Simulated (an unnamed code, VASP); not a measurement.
## GaP2: VASP beside the unnamed code

```
Ga P
1.0
     4.94832   -0.00011   -0.00022
    -0.00012    6.11145   -0.00082
    -0.00076   -0.00107    7.32025
Ga P
4 8
Cartesian
  2.4707 0.0008 1.8293
  2.4756 -0.0018 5.4897
  0.0032 3.0577 0.0002
  -0.0024 3.0543 3.6606
  0.8265 0.6499 -0.0020
  0.8271 0.6483 3.6610
  4.1195 5.4626 0.0000
  4.1195 5.4613 3.6576
  3.3024 2.4059 1.8282
  3.3019 2.4047 5.4911
  1.6470 3.7045 1.8313
  1.6467 3.7036 5.4889
```

Change from the starting cell: cell x2, atoms moved at random (sigma 0.05 Å) and cell strained at random (1.5 %), then relaxed without symmetry.

Alike in both runs: functional PBE; k mesh 4 × 4 × 4; occupations gaussian, width 0.2 eV; no spin polarisation.

The unnamed code relaxed the structure, and its values are those at the end. VASP's run is a single point on that final structure, the one shown.

|  | VASP | unnamed code |
| --- | --- | --- |
| version | VASP 6.6.1 | unnamed code |
| potentials or method | VASP PAW PBE potentials, release 64 (Ga_d, P) | scalar-relativistic, plane waves, PAW |
| plane-wave cutoff (eV) | 520 | 420 |
| valence electrons in the cell | 92 | 92 |

|  | VASP | unnamed code | unnamed code less VASP |
| --- | --- | --- | --- |
| gap on the k mesh at the Fermi level (eV) | none | none | - |
| pressure (GPa) | 0.1 | 0.1 | +0.06 |
| rms of the force components (eV/Å) | 0.031 | 0.007 | -0.0244 |

A gap of «none» marks a metal or a gap that the smearing closes.

Run times:

|  | VASP | unnamed code |
| --- | --- | --- |
| wall time | not given | 98 s |
| run on | 1 core | 1 thread |
| processor | Intel Xeon 8259CL | Intel Xeon 6975P-C (Granite Rapids) |
| launch command | `mpirun -np 1 vasp_std > vasp.out` | `dft run input.yaml --threads 1 --pin off --max-ram 2560MiB --backend cpu --events-out ev --progress --plain --runs-dir out` |

Each run was timed once on a shared host, so it is rough. The unnamed code's time covers its whole relaxation, of 4 steps. The unnamed code was a development build.
